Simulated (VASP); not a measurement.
Here is a VASP 6.6.1 calculation.

The input POSCAR:

```
BAs
1.0
    0.0000000000      2.4004603047      2.4004603047
    2.4004603047      0.0000000000      2.4004603047
    2.4004603047      2.4004603047      0.0000000000
B As
1 1
Direct
    0.0000000000      0.0000000000      0.0000000000
    0.7500000000      0.7500000000      0.7500000000
```

The input INCAR.step1:

```
PREC = Accurate
ENCUT = 550
ISMEAR = 0
SIGMA = 0.05
LREAL = False
LASPH = True
NELM = 120
NBANDS = 11
GGA = PE
ALGO = Normal
EDIFF = 1E-5
LWAVE = True
LCHARG = False
GGA_COMPAT = False
```

The input INCAR.step2:

```
PREC = Accurate
ENCUT = 550
EDIFF = 1E-6
ISMEAR = 0
SIGMA = 0.05
LREAL = False
LASPH = True
NELM = 120
ALGO = Normal
ISIF = 2
LWAVE = False
LCHARG = False
METAGGA = R2SCAN
LMIXTAU = True
IVDW = 12
VDW_S6 = 1.0
VDW_S8 = 0.78981345
VDW_A1 = 0.49484001
VDW_A2 = 5.73083694
NBANDS = 11
ISTART = 1
GGA_COMPAT = False
```

KPOINTS

```
regular mesh
0
Gamma
  8 8 8
```

Potentials or basis: VASP PAW PBE potentials, release 64 (B, As).

Run with:

```bash
$ cat potpaw_PBE.64/B/POTCAR potpaw_PBE.64/As/POTCAR > POTCAR
$ cp INCAR.step1 INCAR
$ mpirun -np 1 vasp_std > vasp.out
$ cp INCAR.step2 INCAR
$ mpirun -np 1 vasp_std > vasp.out
```

Predict the dispersion energy per atom.

-0.151 eV.

Estimate the band gap on the k mesh.

1.40 eV (least direct gap 3.43 eV).

Caveat: three body term missing; the cell stands under tension. A k mesh can miss the band edges.

The r2SCAN+D3(BJ) single point behind this (2 atoms in its input) needed 88 s of wall time on one MPI rank of Intel Xeon (Emerald Rapids). The host was shared with other jobs, which can slow a run.
